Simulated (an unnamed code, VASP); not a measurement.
**One calculation of YGe4H2, two programs**

POSCAR

```
YGe4H2
1.0
   -3.2301300000      3.2301300000      2.6391590000
    3.2301300000     -3.2301300000      2.6391590000
    3.2301300000      3.2301300000     -2.6391590000
Y Ge H
1 4 2
Direct
    0.0000000000      0.0000000000      0.0000000000
    0.3030000000      0.3030000000      0.6060000000
    0.3030000000      0.6970000000      0.0000000000
    0.6970000000      0.6970000000      0.3940000000
    0.6970000000      0.3030000000      0.0000000000
    0.7500000000      0.2500000000      0.5000000000
    0.2500000000      0.7500000000      0.5000000000
```

The input INCAR.step1:

```
PREC = Accurate
ENCUT = 520
ISMEAR = -1
SIGMA = 0.1
LREAL = F
LASPH = T
NELM = 100
NBANDS = 44
GGA = PE
ALGO = Normal
EDIFF = 1E-4
LWAVE = T
LCHARG = F
```

File INCAR.step2:

```
PREC = Accurate
ENCUT = 520
EDIFF = 1E-6
ISMEAR = -1
SIGMA = 0.1
LREAL = F
LASPH = T
NELM = 100
ALGO = Normal
ISIF = 2
LWAVE = F
LCHARG = F
METAGGA = R2SCAN
LMIXTAU = T
NBANDS = 44
ISTART = 1
```

KPOINTS

```
regular mesh
0
Gamma
  8 8 8
```

Input for the unnamed code:

```yaml
crystal:
  lattice:
    - [-3.23013, 3.23013, 2.639159]
    - [3.23013, -3.23013, 2.639159]
    - [3.23013, 3.23013, -2.639159]
  atoms:
    - { symbol: "Y", position: [0.0, 0.0, 0.0] }
    - { symbol: Ge, position: [0.303, 0.303, 0.606] }
    - { symbol: Ge, position: [0.303, 0.697, 0.0] }
    - { symbol: Ge, position: [0.697, 0.697, 0.394] }
    - { symbol: Ge, position: [0.697, 0.303, 0.0] }
    - { symbol: H, position: [0.75, 0.25, 0.5] }
    - { symbol: H, position: [0.25, 0.75, 0.5] }
  symmetry: { tolerance: 0.0003 }
kpoints:
  mp_grid: { grid: [8, 8, 8], shift: [0, 0, 0] }
  band_path:
    path:
      - [0.0, 0.0, 0.0]
      - [0.0, 0.0, 0.5]
      - [-0.5, 0.5, 0.5]
      - [0.0, 0.0, 0.0]
      - [0.41689031, 0.41689031, -0.41689031]
      - [-0.41689031, 0.58310969, 0.41689031]
      - [-0.5, 0.5, 0.5]
      - [0.0, 0.0, 0.5]
      - [0.25, 0.25, 0.25]
      - [0.0, 0.5, 0.0]
      - [0.0, 0.0, 0.0]
    npoints: 6
magnetization:
  spin_polarized: false
scf:
  occupations: { method: fermi_dirac }
  lower_state_search: "off"
  max_iter: 200
hamiltonian:
  pseudopotentials: { kind: paw }
  xc: r2scan
basis:
  ecutwfc: 500
  fft_grid_basis: typed
output:
  forces: true
  stress: true
  eigenvalues: true
  bader: true
  populations: true
  elf: true
  write_potential: true
  volumetric_format: npy
  dos:
    e_range: [-12, 8]
    de: 0.05
    projected: { site_lists: { Ge: [Ge], H: [H], "Y": ["Y"] } }
checkpoint:
  read: saved_state
```

Alike in both runs: task single point; functional r2SCAN; k mesh 8 × 8 × 8; no spin polarisation.

|  | VASP | unnamed code |
| --- | --- | --- |
| version | VASP 6.6.1 | unnamed code |
| potentials or method | VASP PAW PBE potentials, release 64 (Y_sv, Ge_d, H) | PAW plane waves |
| plane-wave cutoff (eV) | 520 | 500 |
| occupations | fermi-dirac, width 0.1 eV | fermi-dirac |
| valence electrons in the cell | 69 | 69 |

```csv
,VASP,unnamed code,unnamed code less VASP
pressure (GPa),5.6,5.7,+0.11
"traceless stress, the component that is largest in VASP (GPa)",-5.80,-5.80,-0.002
rms of the force components (eV/Å),0.155,0.159,+0.0040
```

VASP's potentials were made for PBE, not for r2SCAN. Atom by atom the forces differ by 0.004 eV/Å (rms over components).
